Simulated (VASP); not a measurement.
# Be3Si: single point with PBE

Crystal: Be3Si.

```
Be Si
1.0
    -1.70557    1.70557    3.42313
     1.70557   -1.70557    3.42313
     1.70557    1.70557   -3.42313
Be Si
3 1
Direct
  0.75000 0.25000 0.50000
  0.25000 0.75000 0.50000
  0.50000 0.50000 0.00000
  0.00000 0.00000 0.00000
```

```
Program                : VASP 6.6.1
Task                   : single point
Functional             : PBE
Potentials or basis    : VASP PAW PBE potentials, release 64 (Be, Si)
Cutoff                 : 600 eV
k mesh                 : 8 × 8 × 8
Occupations            : gaussian, width 0.1 eV
Spin                   : no spin polarisation
Dipole correction      : no
Further INCAR settings : ALGO = Normal; EDIFF = 1e-06; NBANDS = 13
```

```yaml
Pressure: -1.0 GPa
Band_gap_on_the_k_mesh: zero (bands 5 and 6 overlap by 4.01 eV)
```

Stress tensor (GPa, compression positive):
```
-1.40  0.00  0.00
 0.00 -1.40  0.00
 0.00  0.00 -0.18
```

Levels at points of the mesh, in eV from the Fermi level:
```tsv
k point	band 2	band 3	band 4	band 5	band 6	band 7	band 8	band 9
(0.00, 0.00, 0.00)	-3.46	-0.68	-0.68	0.07	0.07	0.77	1.06	2.13
(0.50, 0.00, 0.00)	-8.42	-3.96	-3.56	0.21	0.67	3.09	5.14	5.90
(0.50, 0.50, 0.00)	-6.86	-5.90	-5.21	-3.19	-1.54	2.47	2.96	5.33
(0.50, 0.50, 0.50)	-8.89	-3.32	-3.32	0.79	1.23	7.34	7.38	7.38
```

Wall time 26 s on 1 thread of Intel(R) Xeon(R) Processor (Emerald Rapids) (shared host), peak memory 0.21 GiB.
